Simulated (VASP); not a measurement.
Here is a VASP 6.6.1 calculation.

File INCAR:

```
ALGO     = Normal         # electronic algorithm
EDIFF    = 1E-6           # SCF threshold, eV
ENCUT    = 500            # plane-wave cutoff, eV
GGA      = PE             # functional
GGA_COMPAT= F            
ISIF     = 2              # what is computed and relaxed
ISMEAR   = 0              # smearing method
LASPH    = T              # aspherical terms in the spheres
LCHARG   = F              # write CHGCAR
LREAL    = F              # projectors in reciprocal space
LWAVE    = F              # write WAVECAR
NBANDS   = 24             # bands
NELM     = 120            # most SCF steps
PREC     = Accurate       # precision mode
SIGMA    = 0.01           # smearing width, eV
```

KPOINTS

```
k-points
0
Gamma
  3 3 2
```

POSCAR

```
KCl
1.0
    4.3400788661      0.0000000000      0.0000000000
   -2.1700394331      3.7586185525      0.0000000000
    0.0000000000      0.0000000000      7.6359739997
K Cl
2 2
Direct
    0.0000000000      0.0000000000      0.0000000000
    0.0000000000      0.0000000000      0.5000000000
    0.3333333333      0.6666666667      0.2500000000
    0.6666666667      0.3333333333      0.7500000000
```

Potentials or basis: VASP PAW PBE potentials, release 64 (K_sv, Cl).

The run is started by

```console
$ cat potpaw_PBE.64/K_sv/POTCAR potpaw_PBE.64/Cl/POTCAR > POTCAR
$ mpirun -np 1 vasp_std > vasp.out
```

(1) What does it give for the pressure?

(2) What does it give for the band gap on the k mesh?

## Answers

(1) 0.8 GPa.

(2) 5.12 eV.

Caveat: the k points lie up to 0.56 Å⁻¹ apart.

Run time: the PBE single point behind this (4 atoms in its input) took 22 s (wall time) on one MPI rank of AMD EPYC 7R43 (Zen 3). The host was shared, so the time is rough.
